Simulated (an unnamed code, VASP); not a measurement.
# HfN: VASP beside the unnamed code

Contents of POSCAR:

```
HfN
1.0
    0.0000000000      2.2500000000      2.2500000000
    2.2500000000      0.0000000000      2.2500000000
    2.2500000000      2.2500000000      0.0000000000
Hf N
1 1
Direct
    0.0000000000      0.0000000000      0.0000000000
    0.5000000000      0.5000000000      0.5000000000
```

File INCAR.step1:

```
SYSTEM = HfN
PREC     = Accurate       ! precision mode
ENCUT    = 660            ! plane-wave cutoff, eV
ISMEAR   = 0              ! smearing method
SIGMA    = 0.1            ! smearing width, eV
LREAL    = .False.        ! projectors in reciprocal space
LASPH    = .True.         ! aspherical terms in the spheres
NELM     = 120            ! most SCF steps
NBANDS   = 14             ! bands
GGA      = PE             ! functional
ALGO     = Normal         ! electronic algorithm
EDIFF    = 1E-5           ! SCF threshold, eV
LWAVE    = .True.         ! write WAVECAR
LCHARG   = .False.        ! write CHGCAR
GGA_COMPAT= .False.
```

File INCAR.step2:

```
SYSTEM = HfN
PREC     = Accurate       ! precision mode
ENCUT    = 660            ! plane-wave cutoff, eV
EDIFF    = 1E-6           ! SCF threshold, eV
ISMEAR   = 0              ! smearing method
SIGMA    = 0.1            ! smearing width, eV
LREAL    = .False.        ! projectors in reciprocal space
LASPH    = .True.         ! aspherical terms in the spheres
NELM     = 120            ! most SCF steps
ALGO     = Normal         ! electronic algorithm
ISIF     = 2              ! what is computed and relaxed
LWAVE    = .False.        ! write WAVECAR
LCHARG   = .False.        ! write CHGCAR
METAGGA  = R2SCAN         ! meta-GGA
LMIXTAU  = .True.       
NBANDS   = 14             ! bands
ISTART   = 1            
GGA_COMPAT= .False.
```

The input KPOINTS:

```
regular mesh
0
Gamma
  8 8 8
  0 0 0
```

Input for the unnamed code:

```yaml
crystal:
  lattice:
    - [0.0, 2.25, 2.25]
    - [2.25, 0.0, 2.25]
    - [2.25, 2.25, 0.0]
  atoms:
    - { symbol: Hf, position: [0.0, 0.0, 0.0] }
    - { symbol: "N", position: [0.5, 0.5, 0.5] }
basis:
  ecutwfc: 500
kpoints:
  mp_grid: { grid: [8, 8, 8] }
hamiltonian:
  xc: r2scan
  pseudopotentials: { kind: paw, paw: { folder: soft_1 } }
scf:
  occupations: { method: gaussian, width: 0.1 }
output:
  forces: true
  stress: true
  eigenvalues: true
```

Alike in both runs: task single point; functional r2SCAN; k mesh 8 × 8 × 8; occupations gaussian, width 0.1 eV; no spin polarisation.

|  | VASP | unnamed code |
| --- | --- | --- |
| version | VASP 6.6.1 | unnamed code |
| potentials or method | VASP PAW PBE potentials, release 64 (Hf_pv, N) | scalar-relativistic, plane waves, PAW |
| plane-wave cutoff (eV) | 660 | 500 |
| valence electrons in the cell | 15 | 31 |

```tsv
	VASP	unnamed code	unnamed code less VASP
gap on the k mesh at the Fermi level (eV)	none	none	-
pressure (GPa)	2.5	5.3	+2.79
```

VASP's potentials were made for PBE, not for r2SCAN. A gap of «none» marks a metal or a gap that the smearing closes. VASP's potentials hold 15 valence electrons a cell and the unnamed code's 31, so a difference there can come from the potentials and not from the codes.

Neither program's run includes spin-orbit coupling.

Run times:

- unnamed code: 0.61 s of wall time on 4 threads of an Intel Xeon 6975P-C (Granite Rapids), started by `dft run input.yaml --threads 4 --pin off --max-ram 10240MiB --backend cpu --events-out ev --progress --plain --runs-dir out`.

Each time is that of a single run on a shared host, so it is rough. A run may also have computed things that aren't shown. The unnamed code was a development build.
